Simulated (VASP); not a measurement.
# Sc (Im-3m) in VASP: notebook

Runs on Sc. Level: r2SCAN. Tasks: single point.

All numbers are computed with VASP 6.6.1; they aren't measurements. Logs are shortened: lines on timing, memory, paths and dates and some standing lists are left out, and cuts for length are marked.

## Step 1: The cell of the first run

The structure is cubic, space group Im-3m (No. 229). Conventional cell: a = 3.590 Å, b = 3.590 Å, c = 3.590 Å, α = 90.00°, β = 90.00°, γ = 90.00°. Within 4.1 Å of Sc (site symmetry m-3m) lie 14 Sc at 3.11 to 3.59 Å.

This isn't the form of Sc at room conditions, which is hcp.

## Step 2: Single point, r2SCAN (23.14 Å³/atom)

The input, POSCAR:

```
Sc
1.0
   -1.7951373339      1.7951373339      1.7951373339
    1.7951373339     -1.7951373339      1.7951373339
    1.7951373339      1.7951373339     -1.7951373339
Sc
1
Direct
    0.0000000000      0.0000000000      0.0000000000
```

The input, INCAR.step1:

```
  PREC = Accurate
  ENCUT = 550
  ISMEAR = -1
  SIGMA = 0.1
  LREAL = F
  LASPH = T
  NELM = 120
  NBANDS = 12
  GGA = PE
  ALGO = Normal
  EDIFF = 1E-5
  LWAVE = T
  LCHARG = F
  GGA_COMPAT = F
```

The input, INCAR.step2:

```
  PREC = Accurate
  ENCUT = 550
  EDIFF = 1E-6
  ISMEAR = -1
  SIGMA = 0.1
  LREAL = F
  LASPH = T
  NELM = 120
  ALGO = Normal
  ISIF = 2
  LWAVE = F
  LCHARG = F
  METAGGA = R2SCAN
  LMIXTAU = T
  NBANDS = 12
  ISTART = 1
  GGA_COMPAT = F
```

The input, KPOINTS:

```
Automatic mesh
0
Gamma
  14 14 14
```

Potentials or basis: VASP PAW PBE potentials, release 64 (Sc_sv).

Run with:

```bash
$ cat potpaw_PBE.64/Sc_sv/POTCAR > POTCAR
$ cp INCAR.step1 INCAR
$ mpirun -np 1 vasp_std > vasp.out
$ cp INCAR.step2 INCAR
$ mpirun -np 1 vasp_std > vasp.out
```

OUTCAR:

```text
PREC = Accurate
   ENCUT = 550
   EDIFF = 1E-6
   ISMEAR = -1
   LREAL = F
   LASPH = T
   NELM = 120
   ISIF = 2
   METAGGA = R2SCAN
   ISTART = 1

 ion  position               nearest neighbor table
   1  0.000  0.000  0.000-

  LATTYP: Found a body centered cubic cell.
 ALAT       =     3.5902746678

  Lattice vectors:

 A1 = (  -1.7951373339,   1.7951373339,   1.7951373339)
 A2 = (   1.7951373339,  -1.7951373339,   1.7951373339)
 A3 = (   1.7951373339,   1.7951373339,  -1.7951373339)

Analysis of symmetry for initial positions (statically):
=====================================================================
 Subroutine PRICEL returns:
 Original cell was already a primitive cell.

 Routine SETGRP: Setting up the symmetry group for a
 body centered cubic supercell.

 Subroutine GETGRP returns: Found 48 space group operations
 (whereof 48 operations were pure point group operations)
 out of a pool of 48 trial point group operations.

The static configuration has the point symmetry O_h .

Analysis of symmetry for dynamics (positions and initial velocities):
=====================================================================
 Subroutine PRICEL returns:
 Original cell was already a primitive cell.

 Routine SETGRP: Setting up the symmetry group for a
 body centered cubic supercell.

 Subroutine GETGRP returns: Found 48 space group operations
 (whereof 48 operations were pure point group operations)
 out of a pool of 48 trial point group operations.

The dynamic configuration has the point symmetry O_h .

 Subroutine INISYM returns: Found 48 space group operations
 (whereof 48 operations are pure point group operations),
 and found     1 'primitive' translations

----------------------------------------------------------------------------------------

                                     Primitive cell

  volume of cell :      23.1394

  direct lattice vectors                    reciprocal lattice vectors
    -1.795137334  1.795137334  1.795137334     0.000000000  0.278530222  0.278530222
     1.795137334 -1.795137334  1.795137334     0.278530222  0.000000000  0.278530222
     1.795137334  1.795137334 -1.795137334     0.278530222  0.278530222  0.000000000

  length of vectors
     3.109269069  3.109269069  3.109269069     0.393901217  0.393901217  0.393901217

  position of ions in fractional coordinates (direct lattice)
     0.000000000  0.000000000  0.000000000

  ion indices of the primitive-cell ions
   primitive index   ion index
                 1           1

----------------------------------------------------------------------------------------

 KPOINTS: Automatic mesh

Automatic generation of k-mesh.
 Grid dimensions read from file:
 generate k-points for:   14   14   14

 Generating k-lattice:

  Cartesian coordinates                     Fractional coordinates (reciprocal lattice)
     0.000000000  0.019895016  0.019895016     0.071428571  0.000000000  0.000000000
     0.019895016  0.000000000  0.019895016     0.000000000  0.071428571  0.000000000
     0.019895016  0.019895016  0.000000000     0.000000000  0.000000000  0.071428571

  Length of vectors
     0.028135801  0.028135801  0.028135801

  Shift w.r.t. Gamma in fractional coordinates (k-lattice)
     0.000000000  0.000000000  0.000000000

 Subroutine IBZKPT returns following result:
 ===========================================

 Found    104 irreducible k-points:

 Following reciprocal coordinates:
            Coordinates               Weight
  0.000000  0.000000  0.000000      1.000000
  0.071429  0.000000  0.000000     12.000000
  0.142857  0.000000  0.000000     12.000000
  0.214286  0.000000  0.000000     12.000000
  0.285714  0.000000  0.000000     12.000000
  0.357143  0.000000  0.000000     12.000000
[... 16 lines left out ...]
  0.285714  0.285714  0.000000     24.000000
  0.357143  0.285714  0.000000     24.000000
 [... further k-points ...]
   k-points           NKPTS =    104   k-points in BZ     NKDIM =    104   number of bands    NBANDS=     12
   number of dos      NEDOS =    301   number of ions     NIONS =      1
   total plane-waves  NPLWV =  13824
   dimension x,y,z NGX =    24 NGY =   24 NGZ =   24
   dimension x,y,z NGXF=    48 NGYF=   48 NGZF=   48
   ions per type =               1
   NGX,Y,Z   is equivalent  to a cutoff of  12.83, 12.83, 12.83 a.u.
   NGXF,Y,Z  is equivalent  to a cutoff of  25.66, 25.66, 25.66 a.u.
 SYSTEM =  unknown system
   PREC   = accura    normal or accurate (medium, high low for compatibility)
   ISTART =      1    job   : 0-new  1-cont  2-samecut
   ICHARG =      0    charge: 1-file 2-atom 10-const
   ISPIN  =      1    spin polarized calculation?
   LNONCOLLINEAR =      F non collinear calculations
   LSORBIT =      F    spin-orbit coupling
   LASPH  =      T    aspherical Exc in radial PAW
   ENCUT  =  550.0 eV  40.42 Ry    6.36 a.u.   5.95  5.95  5.95*2*pi/ulx,y,z
   NELM   =    120;   NELMIN=  2; NELMDL=  0     # of ELM steps
   EDIFF  = 0.1E-05   stopping-criterion for ELM
   LREAL  =      F    real-space projection
   EDIFFG = 0.1E-04   stopping-criterion for IOM
   NSW    =      0    number of steps for IOM
   IBRION =     -1    ionic relax: 0-MD 1-quasi-New 2-CG
   NFREE  =      0    steps in history (QN), initial steepest desc. (CG)
   ISIF   =      2    stress and relaxation
   ISYM   =      2    0-nonsym 1-usesym 2-fastsym
   POTIM  = 0.5000    time-step for ionic-motion
   TEBEG  =    0.0;   TEEND  =   0.0 temperature during run
   PSTRESS=    0.0 pullay stress
   NELECT =      11.0000    total number of electrons
   NUPDOWN=      -1.0000    fix difference up-down
   EMIN   =  10.00;   EMAX   =-10.00  energy-range for DOS
   EFERMI =   0.00;   METHOD = LEGACY
   ISMEAR =    -1;   SIGMA  =   0.10  broadening in eV -4-tet -1-fermi 0-gaus
   EFERMI_NEDOS =   21; number of points for ismear=-14 and -15
   IALGO  =     38    algorithm
   IMIX   =      4    mixing-type and parameters
     AMIX     =   0.40;   BMIX     =  1.00
     AMIX_MAG =   1.60;   BMIX_MAG =  1.00
  volume/ion in A,a.u.               =      23.14       156.15
  Fermi-wavevector in a.u.,A,eV,Ry     =   1.277678  2.414461 22.210978  1.632461
  Thomas-Fermi vector in A             =   2.410264
   LORBIT       =      0    0 simple, 1 ext, 2 COOP (PROOUT), +10 PAW based schemes
   METAGGA = R2SCAN    functional components
   LHFCALC =     F    Hartree Fock is set to
   AEXX    =    0.0000 exact exchange contribution
   IVDW    =     0    specifies the selected vdW correction
   LEPSILON=     F    determine dielectric tensor
   LRPA    =     F    only Hartree local field effects (RPA)
 non-spin polarized calculation
  energy-cutoff  :      550.00
  volume of cell :       23.14
 maximum number of plane-waves:       694
   NGX = 11   NGY = 11   NGZ = 11

 number of electron      11.0000000 magnetization

 Free energy of the ion-electron system (eV)
  ---------------------------------------------------
  ext. energy  EPLUGINS =         0.00000000
  ---------------------------------------------------
  free energy    TOTEN  =       -11.28210881 eV

  energy without entropy =      -11.21525135  energy(sigma->0) =      -11.24868008

 E-fermi :   4.2389     XC(G=0): -10.8715

 val. band max:        4.2362857263   @ k =  -0.3571  -0.3571   0.0714
 cond. band min:       4.2551009294   @ k =   0.2143   0.2143   0.1429
 fundamental gap:      0.0188152031
 Fermi energy:         4.2388502145

 k-point     1 :       0.0000    0.0000    0.0000
  band No.  band energies     occupation
      1     -47.3077      2.00000
      2     -24.6977      2.00000
      3     -24.6977      2.00000
      4     -24.6977      2.00000
      5      -1.4893      2.00000
      6       6.0490      0.00000
      7       6.0490      0.00000
      8       6.0490      0.00000
      9       7.5017      0.00000
     10       7.5017      0.00000
     11      19.3118      0.00000
     12      19.3119      0.00000

 k-point     2 :       0.0714    0.0000    0.0000
  band No.  band energies     occupation
      1     -47.3035      2.00000
      2     -24.7236      2.00000
      3     -24.7055      2.00000
      4     -24.6979      2.00000
      5      -1.3375      2.00000
      6       5.9683      0.00000
      7       6.0138      0.00000
      8       6.1607      0.00000
      9       7.4080      0.00000
     10       7.5057      0.00000
     11      19.1039      0.00000
     12      19.2986      0.00000

 k-point     3 :       0.1429    0.0000    0.0000
  band No.  band energies     occupation
      1     -47.2917      2.00000
      2     -24.7954      2.00000
      3     -24.7272      2.00000
      4     -24.6984      2.00000
      5      -0.8966      2.00000
      6       5.7513      0.00000
      7       5.8438      0.00000
      8       6.4863      0.00000
      9       7.2518      0.00000
     10       7.5237      0.00000
     11      18.3796      0.00000
     12      19.0480      0.00000
[... 286 lines left out ...]
 k-point    23 :       0.2857    0.2857    0.0000
  band No.  band energies     occupation
      1     -47.2147      2.00000
      2     -25.0972      2.00000
      3     -24.9614      2.00000
      4     -24.7554      2.00000
      5       3.2630      1.99988
      6       3.9701      1.87254
      7       4.4740      0.17387
      8       7.5386      0.00000
      9       7.8858      0.00000
     10      10.2613      0.00000
     11      12.6756      0.00000
     12      12.8395      0.00000

 k-point    24 :       0.3571    0.2857    0.0000
  band No.  band energies     occupation
      1     -47.2121      2.00000
      2     -25.0773      2.00000
      3     -24.9991      2.00000
      4     -24.7580      2.00000
      5       3.6075      1.99638
      6       3.9963      1.83752
      7       4.1962      1.21006
      8       7.6451      0.00000
      9       7.8545      0.00000
     10      10.9243      0.00000
     11      11.8962      0.00000
     12      12.5233      0.00000

 [... further k-points ...]

------------------------ aborting loop because EDIFF is reached ----------------------------------------

  FORCE on cell =-STRESS in cart. coord.  units (eV):
  Direction    XX          YY          ZZ          XY          YZ          ZX
  --------------------------------------------------------------------------------------
  -------------------------------------------------------------------------------------
  Total        0.7818720      0.7818720      0.7818720      0.0000000      0.0000000      0.0000000
  in kB       54.1368810     54.1368810     54.1368810      0.0000000      0.0000000      0.0000000
  external PRESSURE =      54.1368810 kB  Pullay stress =       0.0000000 kB

 VOLUME and BASIS-vectors are now :
 -----------------------------------------------------------------------------
  energy-cutoff  :      550.00
  volume of cell :       23.14
      direct lattice vectors                 reciprocal lattice vectors
    -1.795137334  1.795137334  1.795137334     0.000000000  0.278530222  0.278530222
     1.795137334 -1.795137334  1.795137334     0.278530222  0.000000000  0.278530222
     1.795137334  1.795137334 -1.795137334     0.278530222  0.278530222  0.000000000

 POSITION                                       TOTAL-FORCE (eV/Angst)
 -----------------------------------------------------------------------------------
      0.00000      0.00000      0.00000        -0.000000      0.000000     -0.000000
 -----------------------------------------------------------------------------------
    total drift:                                0.000000      0.000000     -0.000000

  FREE ENERGIE OF THE ION-ELECTRON SYSTEM (eV)
  ---------------------------------------------------
  free  energy   TOTEN  =       -11.2821088145 eV

  energy  without entropy=      -11.2152513461  energy(sigma->0) =      -11.24868008
```

It took 44 s on 1 thread of Intel Xeon 8481C, shared host; peak memory 0.16 GiB.

What came out:

```yaml
Free_energy: -11.2821 eV
Pressure: 5.4 GPa
Band_gap_on_the_k_mesh: zero (an odd number of electrons rules out a gap without spin polarisation)
```

Caveat: the cell stands under pressure; the PAW data sets were made with another functional, which shifts forces and pressure a little.

(Continued in part 2 of 2.)
